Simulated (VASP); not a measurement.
# Pb (Fm-3m) in VASP: notebook

Pb is run at these levels: PBE; tasks: single point.

All numbers are computed with VASP 6.6.1; they aren't measurements. Logs are shortened: lines on timing, memory, paths and dates and some standing lists are left out, and cuts for length are marked.

### 1 The cell of the first run

Symmetry: Fm-3m, No. 225, cubic system. Conventional cell: a = 5.039 Å, b = 5.039 Å, c = 5.039 Å, α = 90.00°, β = 90.00°, γ = 90.00°. Within 4.7 Å of Pb (site symmetry m-3m) lie 12 Pb at 3.56 Å.

### 2 Single point, PBE

Contents of INCAR:

```
SYSTEM = Pb
  PREC = Accurate
  ENCUT = 520
  EDIFF = 1E-6
  ISMEAR = 0
  SIGMA = 0.1
  LREAL = Auto
  LASPH = .True.
  NELM = 60
  ALGO = Normal
  ISIF = 2
  LWAVE = .False.
  LCHARG = .True.
  GGA = PE
  LVHAR = .True.
  NBANDS = 208
  KPAR = 4
```

Contents of KPOINTS:

```
regular mesh
0
Gamma
  5 5 5
  0 0 0
```

Contents of POSCAR:

```
Pb
1.0
   -7.5586333039      7.5586333039      0.0000000000
   -7.5586333039      0.0000000000      7.5586333039
    0.0000000000      7.5586333039      7.5586333039
Pb
27
Direct
    0.0000000000      0.0000000000      0.0000000000
    0.3333333333      0.0000000000      0.0000000000
    0.0000000000      0.3333333333      0.0000000000
    0.0000000000      0.0000000000      0.3333333333
    0.6666666667      0.0000000000      0.0000000000
    0.3333333333      0.3333333333      0.0000000000
    0.3333333333      0.0000000000      0.3333333333
    0.0000000000      0.6666666667      0.0000000000
    0.0000000000      0.3333333333      0.3333333333
    0.0000000000      0.0000000000      0.6666666667
    0.6666666667      0.3333333333      0.0000000000
    0.6666666667      0.0000000000      0.3333333333
    0.3333333333      0.6666666667      0.0000000000
    0.3333333333      0.3333333333      0.3333333333
    0.3333333333      0.0000000000      0.6666666667
    0.0000000000      0.6666666667      0.3333333333
    0.0000000000      0.3333333333      0.6666666667
    0.6666666667      0.6666666667      0.0000000000
    0.6666666667      0.3333333333      0.3333333333
    0.6666666667      0.0000000000      0.6666666667
    0.3333333333      0.6666666667      0.3333333333
    0.3333333333      0.3333333333      0.6666666667
    0.0000000000      0.6666666667      0.6666666667
    0.6666666667      0.6666666667      0.3333333333
    0.6666666667      0.3333333333      0.6666666667
    0.3333333333      0.6666666667      0.6666666667
    0.6666666667      0.6666666667      0.6666666667
```

Potentials or basis: VASP PAW PBE potentials, release 64 (Pb_d).

On the command line:

```bash
cat potpaw_PBE.64/Pb_d/POTCAR > POTCAR
mpirun -np 4 vasp_std > vasp.out
```

OUTCAR:

```text
SYSTEM = Pb
   PREC = Accurate
   ENCUT = 520
   EDIFF = 1E-6
   ISMEAR = 0
   LREAL = Auto
   LASPH = .True.
   NELM = 60
   ISIF = 2
   GGA = PE

 ion  position               nearest neighbor table
   1  0.000  0.000  0.000-   2 3.56   3 3.56   4 3.56   5 3.56   8 3.56  10 3.56  11 3.56  12 3.56
                            13 3.56  15 3.56  16 3.56  17 3.56
   2  0.333  0.000  0.000-   1 3.56   3 3.56   4 3.56   6 3.56   7 3.56  13 3.56  15 3.56  21 3.56
                            22 3.56  18 3.56  20 3.56   5 3.56
   3  0.000  0.333  0.000-   1 3.56   2 3.56   4 3.56   6 3.56   9 3.56  11 3.56  17 3.56  19 3.56
                            22 3.56  18 3.56  23 3.56   8 3.56
   4  0.000  0.000  0.333-   1 3.56   2 3.56   3 3.56   7 3.56   9 3.56  12 3.56  16 3.56  19 3.56
                            21 3.56  20 3.56  23 3.56  10 3.56
   5  0.667  0.000  0.000-   1 3.56   8 3.56  10 3.56  11 3.56  12 3.56  18 3.56  20 3.56  24 3.56
                            25 3.56   6 3.56   7 3.56   2 3.56
   6  0.333  0.333  0.000-   2 3.56   3 3.56   7 3.56   9 3.56  14 3.56  22 3.56   8 3.56   5 3.56
                            25 3.56  26 3.56  11 3.56  13 3.56
   7  0.333  0.000  0.333-   2 3.56   4 3.56   6 3.56   9 3.56  14 3.56  21 3.56   5 3.56  10 3.56
                            24 3.56  26 3.56  15 3.56  12 3.56
   8  0.000  0.667  0.000-   1 3.56   5 3.56  10 3.56  13 3.56  16 3.56  18 3.56  23 3.56  24 3.56
                            26 3.56   9 3.56   6 3.56   3 3.56
   9  0.000  0.333  0.333-   3 3.56   4 3.56   6 3.56   7 3.56  14 3.56  19 3.56   8 3.56  10 3.56
                            24 3.56  25 3.56  17 3.56  16 3.56
  10  0.000  0.000  0.667-   1 3.56   5 3.56   8 3.56  15 3.56  17 3.56  20 3.56  23 3.56  25 3.56
                            26 3.56   7 3.56   9 3.56   4 3.56
  11  0.667  0.333  0.000-   1 3.56   3 3.56   5 3.56  12 3.56  17 3.56  19 3.56  25 3.56  14 3.56
                            27 3.56   6 3.56  13 3.56  18 3.56
[... 15 lines left out ...]
                            21 3.56  22 3.56  24 3.56  25 3.56
  20  0.667  0.000  0.667-   5 3.56  10 3.56  18 3.56  23 3.56  25 3.56  27 3.56  22 3.56   4 3.56
                             2 3.56  19 3.56  12 3.56  15 3.56
  21  0.333  0.667  0.333-   2 3.56   4 3.56   7 3.56  13 3.56  16 3.56  18 3.56  23 3.56  19 3.56
                            22 3.56  14 3.56  24 3.56  26 3.56
  22  0.333  0.333  0.667-   2 3.56   3 3.56   6 3.56  15 3.56  17 3.56  20 3.56  23 3.56  14 3.56
                            21 3.56  19 3.56  25 3.56  26 3.56
  23  0.000  0.667  0.667-   8 3.56  10 3.56  18 3.56  20 3.56  26 3.56  27 3.56  21 3.56  22 3.56
                             3 3.56   4 3.56  16 3.56  17 3.56
  24  0.667  0.667  0.333-   5 3.56   8 3.56  12 3.56  16 3.56  18 3.56   9 3.56   7 3.56  19 3.56
                            21 3.56  25 3.56  26 3.56  27 3.56
  25  0.667  0.333  0.667-   5 3.56  10 3.56  11 3.56  17 3.56  20 3.56   6 3.56   9 3.56  19 3.56
                            22 3.56  24 3.56  26 3.56  27 3.56
  26  0.333  0.667  0.667-   8 3.56  10 3.56  13 3.56  15 3.56  23 3.56   7 3.56   6 3.56  22 3.56
                            21 3.56  24 3.56  25 3.56  27 3.56
  27  0.667  0.667  0.667-  18 3.56  20 3.56  23 3.56  15 3.56  16 3.56  17 3.56  11 3.56  12 3.56
                            13 3.56  24 3.56  25 3.56  26 3.56

  LATTYP: Found a face centered cubic cell.
 ALAT       =    15.1172666078

  Lattice vectors:

 A1 = (  -7.5586333039,   7.5586333039,   0.0000000000)
 A2 = (  -7.5586333039,   0.0000000000,   7.5586333039)
 A3 = (   0.0000000000,   7.5586333039,   7.5586333039)

Analysis of symmetry for initial positions (statically):
=====================================================================
 Subroutine PRICEL returns following result:

  LATTYP: Found a face centered cubic cell.
 ALAT       =     5.0390888688

  Lattice vectors:

 A1 = (  -2.5195444344,   2.5195444344,   0.0000000000)
 A2 = (  -2.5195444344,   0.0000000000,   2.5195444344)
 A3 = (   0.0000000000,   2.5195444344,   2.5195444344)

  27 primitive cells build up your supercell.

 Routine SETGRP: Setting up the symmetry group for a
 face centered cubic supercell.

 Subroutine GETGRP returns: Found 48 space group operations
 (whereof 48 operations were pure point group operations)
 out of a pool of 48 trial point group operations.

The static configuration has the point symmetry O_h .

Analysis of symmetry for dynamics (positions and initial velocities):
=====================================================================
 Subroutine PRICEL returns following result:

  LATTYP: Found a face centered cubic cell.
 ALAT       =     5.0390888688

  Lattice vectors:

 A1 = (  -2.5195444344,   2.5195444344,   0.0000000000)
 A2 = (  -2.5195444344,   0.0000000000,   2.5195444344)
 A3 = (   0.0000000000,   2.5195444344,   2.5195444344)

  27 primitive cells build up your supercell.

 Routine SETGRP: Setting up the symmetry group for a
 face centered cubic supercell.

 Subroutine GETGRP returns: Found 48 space group operations
 (whereof 48 operations were pure point group operations)
 out of a pool of 48 trial point group operations.

The dynamic configuration has the point symmetry O_h .

 Subroutine INISYM returns: Found 48 space group operations
 (whereof 48 operations are pure point group operations),
 and found    27 'primitive' translations

----------------------------------------------------------------------------------------

                                     Primitive cell

  volume of cell :      31.9887

  direct lattice vectors                    reciprocal lattice vectors
    -2.519544434  2.519544434  0.000000000    -0.198448574  0.198448574 -0.198448574
    -2.519544434  0.000000000  2.519544434    -0.198448574 -0.198448574  0.198448574
     0.000000000  2.519544434  2.519544434     0.198448574  0.198448574  0.198448574

  length of vectors
     3.563173910  3.563173910  3.563173910     0.343723013  0.343723013  0.343723013

  position of ions in fractional coordinates (direct lattice)
     0.000000000  0.000000000  0.000000000

  ion indices of the primitive-cell ions
   primitive index   ion index
                 1           1

----------------------------------------------------------------------------------------

 KPOINTS: regular mesh

Automatic generation of k-mesh.
 Grid dimensions read from file:
 generate k-points for:    5    5    5

 Generating k-lattice:

  Cartesian coordinates                     Fractional coordinates (reciprocal lattice)
    -0.013229905  0.013229905 -0.013229905     0.200000000  0.000000000  0.000000000
    -0.013229905 -0.013229905  0.013229905     0.000000000  0.200000000  0.000000000
     0.013229905  0.013229905  0.013229905     0.000000000  0.000000000  0.200000000

  Length of vectors
     0.022914868  0.022914868  0.022914868

  Shift w.r.t. Gamma in fractional coordinates (k-lattice)
     0.000000000  0.000000000  0.000000000

 Subroutine IBZKPT returns following result:
 ===========================================

 Found     10 irreducible k-points:

 Following reciprocal coordinates:
            Coordinates               Weight
  0.000000  0.000000  0.000000      1.000000
  0.200000  0.000000  0.000000      8.000000
  0.400000  0.000000  0.000000      8.000000
  0.200000  0.200000  0.000000      6.000000
  0.400000  0.200000  0.000000     24.000000
 -0.400000  0.200000  0.000000     24.000000
 -0.200000  0.200000  0.000000     12.000000
  0.400000  0.400000  0.000000      6.000000
 -0.400000  0.400000  0.000000     12.000000
 -0.400000  0.400000  0.200000     24.000000
   k-points           NKPTS =     10   k-points in BZ     NKDIM =     10   number of bands    NBANDS=    208
   number of dos      NEDOS =    301   number of ions     NIONS =     27
   total plane-waves  NPLWV = 512000
   dimension x,y,z NGX =    80 NGY =   80 NGZ =   80
   dimension x,y,z NGXF=   160 NGYF=  160 NGZF=  160
   ions per type =              27
   NGX,Y,Z   is equivalent  to a cutoff of  12.44, 12.44, 12.44 a.u.
   NGXF,Y,Z  is equivalent  to a cutoff of  24.88, 24.88, 24.88 a.u.
 SYSTEM =  Pb
   PREC   = accura    normal or accurate (medium, high low for compatibility)
   ISTART =      0    job   : 0-new  1-cont  2-samecut
   ICHARG =      2    charge: 1-file 2-atom 10-const
   ISPIN  =      1    spin polarized calculation?
   LNONCOLLINEAR =      F non collinear calculations
   LSORBIT =      F    spin-orbit coupling
   LASPH  =      T    aspherical Exc in radial PAW
   ENCUT  =  520.0 eV  38.22 Ry    6.18 a.u.  19.88 19.88 19.88*2*pi/ulx,y,z
   NELM   =     60;   NELMIN=  2; NELMDL= -5     # of ELM steps
   EDIFF  = 0.1E-05   stopping-criterion for ELM
   LREAL  =      T    real-space projection
   EDIFFG = 0.1E-04   stopping-criterion for IOM
   NSW    =      0    number of steps for IOM
   IBRION =     -1    ionic relax: 0-MD 1-quasi-New 2-CG
   NFREE  =      0    steps in history (QN), initial steepest desc. (CG)
   ISIF   =      2    stress and relaxation
   ISYM   =      2    0-nonsym 1-usesym 2-fastsym
   POTIM  = 0.5000    time-step for ionic-motion
   TEBEG  =    0.0;   TEEND  =   0.0 temperature during run
   PSTRESS=    0.0 pullay stress
   NELECT =     378.0000    total number of electrons
   NUPDOWN=      -1.0000    fix difference up-down
   EMIN   =  10.00;   EMAX   =-10.00  energy-range for DOS
   EFERMI =   0.00;   METHOD = LEGACY
   ISMEAR =     0;   SIGMA  =   0.10  broadening in eV -4-tet -1-fermi 0-gaus
   EFERMI_NEDOS =   21; number of points for ismear=-14 and -15
   IALGO  =     38    algorithm
   IMIX   =      4    mixing-type and parameters
     AMIX     =   0.40;   BMIX     =  1.00
     AMIX_MAG =   1.60;   BMIX_MAG =  1.00
  volume/ion in A,a.u.               =      31.99       215.87
  Fermi-wavevector in a.u.,A,eV,Ry     =   1.242946  2.348827 21.019831  1.544914
  Thomas-Fermi vector in A             =   2.377278
   LORBIT       =      0    0 simple, 1 ext, 2 COOP (PROOUT), +10 PAW based schemes
   GGA     = PE    functional components
   LHFCALC =     F    Hartree Fock is set to
   AEXX    =    0.0000 exact exchange contribution
   IVDW    =     0    specifies the selected vdW correction
   LEPSILON=     F    determine dielectric tensor
   LRPA    =     F    only Hartree local field effects (RPA)
 non-spin polarized calculation
 Gauss-broadening in eV      SIGMA  =   0.10
  energy-cutoff  :      520.00
  volume of cell :      863.69
 maximum number of plane-waves:     23289
   NGX = 39   NGY = 39   NGZ = 39

 number of electron     378.0000008 magnetization

 Free energy of the ion-electron system (eV)
  ---------------------------------------------------
  ext. energy  EPLUGINS =         0.00000000
  ---------------------------------------------------
  free energy    TOTEN  =       -96.31184521 eV

  energy without entropy =      -96.23557372  energy(sigma->0) =      -96.27370947

 E-fermi :   6.6447     XC(G=0):  -9.9306

 val. band max:        6.6326095244   @ k =   0.4000   0.0000   0.0000
 cond. band min:       6.7294511151   @ k =  -0.2000   0.2000   0.0000
 fundamental gap:      0.0968415907
 Fermi energy:         6.6447104092

 k-point     1 :       0.0000    0.0000    0.0000
  band No.  band energies     occupation
      1     -10.4429      2.00000
      2     -10.4429      2.00000
      3     -10.4429      2.00000
      4     -10.4429      2.00000
      5     -10.4429      2.00000
      6     -10.4429      2.00000
[... 2029 lines left out ...]
    200       8.2359      0.00000
    201       8.2427      0.00000
 [bands above 201 left out]

------------------------ aborting loop because EDIFF is reached ----------------------------------------

  FORCE on cell =-STRESS in cart. coord.  units (eV):
  Direction    XX          YY          ZZ          XY          YZ          ZX
  --------------------------------------------------------------------------------------
  -------------------------------------------------------------------------------------
  Total       -0.3712872     -0.3712872     -0.3712872      0.0000000     -0.0000000      0.0000000
  in kB       -0.6887485     -0.6887485     -0.6887485      0.0000000     -0.0000000      0.0000000
  external PRESSURE =      -0.6887485 kB  Pullay stress =       0.0000000 kB

 VOLUME and BASIS-vectors are now :
 -----------------------------------------------------------------------------
  energy-cutoff  :      520.00
  volume of cell :      863.69
      direct lattice vectors                 reciprocal lattice vectors
    -7.558633304  7.558633304  0.000000000    -0.066149525  0.066149525 -0.066149525
    -7.558633304  0.000000000  7.558633304    -0.066149525 -0.066149525  0.066149525
     0.000000000  7.558633304  7.558633304     0.066149525  0.066149525  0.066149525

 POSITION                                       TOTAL-FORCE (eV/Angst)
 -----------------------------------------------------------------------------------
      0.00000      0.00000      0.00000         0.000000      0.000000      0.000000
     -2.51954      2.51954      0.00000        -0.000000     -0.000000      0.000000
     -2.51954      0.00000      2.51954         0.000000     -0.000000     -0.000000
      0.00000      2.51954      2.51954        -0.000000      0.000000     -0.000000
     -5.03909      5.03909      0.00000        -0.000000      0.000000      0.000000
     -5.03909      2.51954      2.51954        -0.000000     -0.000000      0.000000
[... 19 lines left out ...]
     -7.55863      7.55863     10.07818         0.000000     -0.000000     -0.000000
    -10.07818     10.07818     10.07818         0.000000     -0.000000     -0.000000
 -----------------------------------------------------------------------------------
    total drift:                                0.000000     -0.000000     -0.000000

  FREE ENERGIE OF THE ION-ELECTRON SYSTEM (eV)
  ---------------------------------------------------
  free  energy   TOTEN  =       -96.3118452144 eV

  energy  without entropy=      -96.2355737191  energy(sigma->0) =      -96.27370947
```

It took 19 min on 4 MPI ranks of Intel Xeon Platinum 8259CL at 2.50GHz (Skylake/Cascade Lake), shared host; peak memory 1.7 GiB.

What came out:

```yaml
Free_energy: -96.3118 eV
Pressure: -0.1 GPa
Band_gap_on_the_k_mesh: zero (bands 189 and 190 overlap by 1.99 eV)
```

Caveat: spin-orbit coupling is left out, which moves the levels of the heavy elements.

(Continued in part 2 of 2.)

The gap in the log of VASP goes by the Fermi energy; the results here count the filled bands.